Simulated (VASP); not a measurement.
Input of a VASP 6.6.1 run:

Contents of INCAR:

```
SYSTEM = Si
PREC = Accurate
ENCUT = 520
EDIFF = 1E-6
ISMEAR = 0
SIGMA = 0.05
LREAL = .FALSE.
LASPH = .TRUE.
NELM = 100
ALGO = Normal
ISIF = 2
LWAVE = .FALSE.
LCHARG = .TRUE.
GGA = PE
LELF = .TRUE.
LVHAR = .TRUE.
ISYM = 0
NBANDS = 21
```

The input KPOINTS:

```
regular mesh
0
G
  8 8 3
  0 0 0
```

POSCAR

```
Si
1.0
    2.7348811930     -2.7348811930      0.0000000000
    2.7348811930      0.0000000000     -2.7348811930
    6.8372029826      5.4697623861      4.1023217896
Si
6
Direct
    0.6666666667      0.3958500000      0.5416333333
    1.0000000000     -0.1041500000      0.2083000000
    0.3333333333     -0.1041500000      0.8749666667
    0.6666666667      0.2708500000      0.7916333333
    1.0000000000      0.7708500000      0.4583000000
    0.3333333333      0.2708500000      0.1249666667
```

Potentials or basis: VASP PAW PBE potentials, release 64 (Si).

Launch:

```sh
$ cat potpaw_PBE.64/Si/POTCAR > POTCAR
$ mpirun -np 1 vasp_std > vasp.out
```

Estimate the band gap on the k mesh.

zero (bands 12 and 13 overlap by 1.15 eV).

Estimate the pressure.

-1.7 GPa.

Estimate the largest force.

0.426 eV/Å.

Forces on the atoms (eV/Å):
```
Si  -0.092 -0.241 -0.089
Si  -0.108  0.013 -0.110
Si   0.216  0.294  0.220
Si   0.108 -0.013  0.110
Si   0.092  0.241  0.089
Si  -0.216 -0.294 -0.220
```

Caveat: the cell differs from its parent crystal (the part above a cut slid along it).

The PBE single point behind this (6 atoms in its input) took 2.1 min (wall time) on one MPI rank of Intel Xeon 6975P-C (Granite Rapids). The host was shared with other jobs.
